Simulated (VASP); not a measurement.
# Mg (Fm-3m) in VASP: further runs

Mg is run at these levels: PBE; tasks: relaxation of cell and atoms, single point.

All numbers are computed with VASP 6.6.1; they aren't measurements. Logs are shortened: lines on timing, memory, paths and dates and some standing lists are left out, and cuts for length are marked.

**1. The cell of the first run**

The structure is cubic, space group Fm-3m (No. 225). The conventional cell has a = 3.836 Å, b = 3.836 Å, c = 3.836 Å, α = 90.00°, β = 90.00°, γ = 90.00°. Within 3.6 Å of Mg (site symmetry m-3m) lie 12 Mg at 2.71 Å.

This isn't the form of Mg at room conditions, which is hcp.

**2. Relaxation of cell and atoms, PBE**

Contents of INCAR:

```
ALGO = Normal ; EDIFF = 1E-7
EDIFFG = -0.05 ; ENCUT = 600
GGA = PE ; GGA_COMPAT = F
IBRION = 2 ; ISIF = 3
ISMEAR = 0 ; LASPH = T
LCHARG = F ; LREAL = F
LWAVE = F ; NELM = 120
NELMIN = 4 ; NSW = 80
PREC = Accurate ; SIGMA = 0.1
```

Contents of KPOINTS:

```
k-points
0
Gamma
  8 8 8
```

Contents of POSCAR:

```
Mg
1.0
    0.0000000000      1.9180841004      1.9180841004
    1.9180841004      0.0000000000      1.9180841004
    1.9180841004      1.9180841004      0.0000000000
Mg
1
Direct
    0.0000000000      0.0000000000      0.0000000000
```

Potentials or basis: VASP PAW PBE potentials, release 64 (Mg).

On the command line:

```
cat potpaw_PBE.64/Mg/POTCAR > POTCAR
mpirun -np 1 vasp_std > vasp.out
```

OUTCAR:

```text
EDIFF = 1E-7
   EDIFFG = -0.05
   ENCUT = 600
   GGA = PE
   IBRION = 2
   ISIF = 3
   ISMEAR = 0
   LASPH = T
   LREAL = F
   NELM = 120
   NELMIN = 4
   NSW = 80
   PREC = Accurate

 ion  position               nearest neighbor table
   1  0.000  0.000  0.000-

  LATTYP: Found a face centered cubic cell.
 ALAT       =     3.8361682008

  Lattice vectors:

 A1 = (   0.0000000000,   1.9180841004,   1.9180841004)
 A2 = (   1.9180841004,   0.0000000000,   1.9180841004)
 A3 = (   1.9180841004,   1.9180841004,   0.0000000000)

Analysis of symmetry for initial positions (statically):
=====================================================================
 Subroutine PRICEL returns:
 Original cell was already a primitive cell.

 Routine SETGRP: Setting up the symmetry group for a
 face centered cubic supercell.

 Subroutine GETGRP returns: Found 48 space group operations
 (whereof 48 operations were pure point group operations)
 out of a pool of 48 trial point group operations.

The static configuration has the point symmetry O_h .

Analysis of symmetry for dynamics (positions and initial velocities):
=====================================================================
 Subroutine PRICEL returns:
 Original cell was already a primitive cell.

 Routine SETGRP: Setting up the symmetry group for a
 face centered cubic supercell.

 Subroutine GETGRP returns: Found 48 space group operations
 (whereof 48 operations were pure point group operations)
 out of a pool of 48 trial point group operations.

The dynamic configuration has the point symmetry O_h .

 Subroutine INISYM returns: Found 48 space group operations
 (whereof 48 operations are pure point group operations),
 and found     1 'primitive' translations

----------------------------------------------------------------------------------------

                                     Primitive cell

  volume of cell :      14.1134

  direct lattice vectors                    reciprocal lattice vectors
     0.000000000  1.918084100  1.918084100    -0.260676787  0.260676787  0.260676787
     1.918084100  0.000000000  1.918084100     0.260676787 -0.260676787  0.260676787
     1.918084100  1.918084100  0.000000000     0.260676787  0.260676787 -0.260676787

  length of vectors
     2.712580549  2.712580549  2.712580549     0.451505439  0.451505439  0.451505439

  position of ions in fractional coordinates (direct lattice)
     0.000000000  0.000000000  0.000000000

  ion indices of the primitive-cell ions
   primitive index   ion index
                 1           1

----------------------------------------------------------------------------------------

 KPOINTS: k-points

Automatic generation of k-mesh.
 Grid dimensions read from file:
 generate k-points for:    8    8    8

 Generating k-lattice:

  Cartesian coordinates                     Fractional coordinates (reciprocal lattice)
    -0.032584598  0.032584598  0.032584598     0.125000000  0.000000000  0.000000000
     0.032584598 -0.032584598  0.032584598     0.000000000  0.125000000  0.000000000
     0.032584598  0.032584598 -0.032584598     0.000000000  0.000000000  0.125000000

  Length of vectors
     0.056438180  0.056438180  0.056438180

  Shift w.r.t. Gamma in fractional coordinates (k-lattice)
     0.000000000  0.000000000  0.000000000

 Subroutine IBZKPT returns following result:
 ===========================================

 Found     29 irreducible k-points:

 Following reciprocal coordinates:
            Coordinates               Weight
  0.000000  0.000000  0.000000      1.000000
  0.125000  0.000000  0.000000      8.000000
  0.250000  0.000000  0.000000      8.000000
  0.375000  0.000000  0.000000      8.000000
  0.500000  0.000000  0.000000      4.000000
  0.125000  0.125000  0.000000      6.000000
[... 16 lines left out ...]
  0.500000  0.250000  0.125000     48.000000
 -0.375000  0.250000  0.125000     24.000000
 [... further k-points ...]
   k-points           NKPTS =     29   k-points in BZ     NKDIM =     29   number of bands    NBANDS=      5
   number of dos      NEDOS =    301   number of ions     NIONS =      1
   total plane-waves  NPLWV =  13824
   dimension x,y,z NGX =    24 NGY =   24 NGZ =   24
   dimension x,y,z NGXF=    48 NGYF=   48 NGZF=   48
   ions per type =               1
   NGX,Y,Z   is equivalent  to a cutoff of  14.71, 14.71, 14.71 a.u.
   NGXF,Y,Z  is equivalent  to a cutoff of  29.42, 29.42, 29.42 a.u.
 SYSTEM =  unknown system
   PREC   = accura    normal or accurate (medium, high low for compatibility)
   ISTART =      0    job   : 0-new  1-cont  2-samecut
   ICHARG =      2    charge: 1-file 2-atom 10-const
   ISPIN  =      1    spin polarized calculation?
   LNONCOLLINEAR =      F non collinear calculations
   LSORBIT =      F    spin-orbit coupling
   LASPH  =      T    aspherical Exc in radial PAW
   ENCUT  =  600.0 eV  44.10 Ry    6.64 a.u.   5.42  5.42  5.42*2*pi/ulx,y,z
   NELM   =    120;   NELMIN=  4; NELMDL= -5     # of ELM steps
   EDIFF  = 0.1E-06   stopping-criterion for ELM
   LREAL  =      F    real-space projection
   EDIFFG = -.5E-01   stopping-criterion for IOM
   NSW    =     80    number of steps for IOM
   IBRION =      2    ionic relax: 0-MD 1-quasi-New 2-CG
   NFREE  =      1    steps in history (QN), initial steepest desc. (CG)
   ISIF   =      3    stress and relaxation
   ISYM   =      2    0-nonsym 1-usesym 2-fastsym
   POTIM  = 0.5000    time-step for ionic-motion
   TEBEG  =    0.0;   TEEND  =   0.0 temperature during run
   PSTRESS=    0.0 pullay stress
   NELECT =       2.0000    total number of electrons
   NUPDOWN=      -1.0000    fix difference up-down
   EMIN   =  10.00;   EMAX   =-10.00  energy-range for DOS
   EFERMI =   0.00;   METHOD = LEGACY
   ISMEAR =     0;   SIGMA  =   0.10  broadening in eV -4-tet -1-fermi 0-gaus
   EFERMI_NEDOS =   21; number of points for ismear=-14 and -15
   IALGO  =     38    algorithm
   IMIX   =      4    mixing-type and parameters
     AMIX     =   0.40;   BMIX     =  1.00
     AMIX_MAG =   1.60;   BMIX_MAG =  1.00
  volume/ion in A,a.u.               =      14.11        95.24
  Fermi-wavevector in a.u.,A,eV,Ry     =   0.853507  1.612895  9.911498  0.728475
  Thomas-Fermi vector in A             =   1.969960
   LORBIT       =      0    0 simple, 1 ext, 2 COOP (PROOUT), +10 PAW based schemes
   GGA     = PE    functional components
   LHFCALC =     F    Hartree Fock is set to
   AEXX    =    0.0000 exact exchange contribution
   IVDW    =     0    specifies the selected vdW correction
   LEPSILON=     F    determine dielectric tensor
   LRPA    =     F    only Hartree local field effects (RPA)
 conjugate gradient relaxation of ions
 non-spin polarized calculation
 Gauss-broadening in eV      SIGMA  =   0.10
  energy-cutoff  :      600.00
  volume of cell :       14.11
 maximum number of plane-waves:       489
 NGX is ok and might be reduce to    24
   NGX = 11   NGY = 11   NGZ = 11

--------------------------------------- Ionic step        1  -------------------------------------------

 number of electron       2.0000000 magnetization

 Free energy of the ion-electron system (eV)
  ---------------------------------------------------
  ext. energy  EPLUGINS =         0.00000000
  ---------------------------------------------------
  free energy    TOTEN  =        -0.64296374 eV

  energy without entropy =       -0.63774493  energy(sigma->0) =       -0.64035434

 E-fermi :   5.6158     XC(G=0): -10.1452

 val. band max:        5.5916129222   @ k =   0.5000   0.1250   0.0000
 cond. band min:       5.6235093694   @ k =  -0.3750   0.2500   0.1250
 fundamental gap:      0.0318964471
 Fermi energy:         5.6158085030

 k-point     1 :       0.0000    0.0000    0.0000
  band No.  band energies     occupation
      1      -3.5258      2.00000
      2      21.4850      0.00000
      3      21.4850      0.00000
      4      21.4850      0.00000
      5      24.5213      0.00000

 k-point     2 :       0.1250    0.0000    0.0000
  band No.  band energies     occupation
      1      -3.0439      2.00000
      2      17.3387      0.00000
      3      21.1431      0.00000
      4      21.1431      0.00000
      5      24.8465      0.00000

 k-point     3 :       0.2500    0.0000    0.0000
  band No.  band energies     occupation
      1      -1.6223      2.00000
      2      12.2727      0.00000
      3      20.5386      0.00000
      4      20.5386      0.00000
      5      23.6879      0.00000

 k-point     4 :       0.3750    0.0000    0.0000
  band No.  band energies     occupation
      1       0.6667      2.00000
      2       7.7663      0.00000
      3      20.0827      0.00000
      4      20.0827      0.00000
      5      23.0941      0.00000
[... 243 lines left out ...]
 VOLUME and BASIS-vectors are now :
 -----------------------------------------------------------------------------
  energy-cutoff  :      600.00
  volume of cell :       22.79
      direct lattice vectors                 reciprocal lattice vectors
    -0.000000000  2.250278472  2.250278472    -0.222194722  0.222194722  0.222194722
     2.250278472 -0.000000000  2.250278472     0.222194722 -0.222194722  0.222194722
     2.250278472  2.250278472  0.000000000     0.222194722  0.222194722 -0.222194722

 POSITION                                       TOTAL-FORCE (eV/Angst)
 -----------------------------------------------------------------------------------
      0.00000      0.00000      0.00000         0.000000     -0.000000     -0.000000
 -----------------------------------------------------------------------------------
    total drift:                                0.000000      0.000000     -0.000000

  FREE ENERGIE OF THE ION-ELECTRON SYSTEM (eV)
  ---------------------------------------------------
  free  energy   TOTEN  =        -1.4941507258 eV

  energy  without entropy=       -1.4883260960  energy(sigma->0) =       -1.49123841

--------------------------------------- Ionic step        4  -------------------------------------------

 number of electron       2.0000000 magnetization

 Free energy of the ion-electron system (eV)
  ---------------------------------------------------
  ext. energy  EPLUGINS =         0.00000000
  ---------------------------------------------------
  free energy    TOTEN  =        -1.49465946 eV

  energy without entropy =       -1.48876094  energy(sigma->0) =       -1.49171020

 E-fermi :   2.3072     XC(G=0):  -8.4680

 val. band max:        2.2211574281   @ k =  -0.3750   0.3750   0.1250
 cond. band min:       2.3173254120   @ k =   0.5000   0.1250   0.0000
 fundamental gap:      0.0961679839
 Fermi energy:         2.3072218616

 k-point     1 :       0.0000    0.0000    0.0000
  band No.  band energies     occupation
      1      -4.3054      2.00000
      2      14.8962      0.00000
      3      14.8962      0.00000
      4      14.8962      0.00000
      5      17.2090      0.00000

 k-point     2 :       0.1250    0.0000    0.0000
  band No.  band energies     occupation
      1      -3.9601      2.00000
      2      11.4568      0.00000
      3      14.3020      0.00000
      4      14.3020      0.00000
      5      16.5728      0.00000

 k-point     3 :       0.2500    0.0000    0.0000
  band No.  band energies     occupation
      1      -2.9315      2.00000
      2       7.5081      0.00000
      3      13.7234      0.00000
      4      13.7234      0.00000
      5      16.0441      0.00000

 k-point     4 :       0.3750    0.0000    0.0000
  band No.  band energies     occupation
      1      -1.2415      2.00000
      2       4.0297      0.00000
      3      13.6158      0.00000
      4      13.6158      0.00000
      5      15.3651      0.00000
[... 173 lines left out ...]
 VOLUME and BASIS-vectors are now :
 -----------------------------------------------------------------------------
  energy-cutoff  :      600.00
  volume of cell :       23.13
      direct lattice vectors                 reciprocal lattice vectors
    -0.000000000  2.261426462  2.261426462    -0.221099385  0.221099385  0.221099385
     2.261426462 -0.000000000  2.261426462     0.221099385 -0.221099385  0.221099385
     2.261426462  2.261426462  0.000000000     0.221099385  0.221099385 -0.221099385

 POSITION                                       TOTAL-FORCE (eV/Angst)
 -----------------------------------------------------------------------------------
      2.26143      2.26143      0.00000         0.000000      0.000000     -0.000000
 -----------------------------------------------------------------------------------
    total drift:                               -0.000000      0.000000      0.000000

  FREE ENERGIE OF THE ION-ELECTRON SYSTEM (eV)
  ---------------------------------------------------
  free  energy   TOTEN  =        -1.4946594555 eV

  energy  without entropy=       -1.4887609360  energy(sigma->0) =       -1.49171020

 reached required accuracy - stopping structural energy minimisation
```

It took 6 s on 1 thread of AMD EPYC 9R45 (Zen 5), shared host; peak memory 0.11 GiB.

Results:

```
Free energy                           : -1.4947 eV
Relaxed volume                        : 23.13 Å³/atom
Relaxed cell                          : a = 3.198 Å, b = 3.198 Å, c = 3.198 Å, α = 60.00°, β = 60.00°, γ = 60.00°
Space group after relaxing (to 0.1 Å) : Fm-3m (No. 225)
Energy gained by relaxing             : 851.7 meV/atom
Ionic steps                           : 4
Pressure after relaxing               : 0.0 GPa
Band gap on the k mesh                : zero (bands 1 and 2 overlap by 2.73 eV)
```

The path:
```tsv
step	energy change (eV)	largest force (eV/Å)	pressure (GPa)	volume (Å³)
1	0.0000	0.0000	45.66	14.11
2	-0.8480	0.0000	-1.25	24.03
3	-0.8512	0.0000	0.51	22.79
4	-0.8517	0.0000	-0.02	23.13
```

Final structure:
```cif
data_structure
_symmetry_space_group_name_H-M 'P 1'
_symmetry_Int_Tables_number 1
_cell_length_a 3.1981
_cell_length_b 3.1981
_cell_length_c 3.1981
_cell_angle_alpha 60.000
_cell_angle_beta 60.000
_cell_angle_gamma 60.000
_cell_volume 23.13
loop_
_atom_site_label
_atom_site_type_symbol
_atom_site_fract_x
_atom_site_fract_y
_atom_site_fract_z
_atom_site_occupancy
Mg1 Mg 0.00000 0.00000 0.00000 1
```

Levels at points of the mesh, in eV from the Fermi level:
```csv
k point,band 1,band 2,band 3,band 4,band 5
"(0.00, 0.00, 0.00)",-6.61,12.59,12.59,12.59,14.90
"(0.50, 0.00, 0.00)",-1.42,-1.01,11.50,11.50,12.29
"(0.50, 0.50, 0.00)",0.06,1.07,6.36,7.18,7.18
```

Caveat: the volume moved by over 15 % at a fixed basis, so the end points are rough.

[end of part 1 of 2]
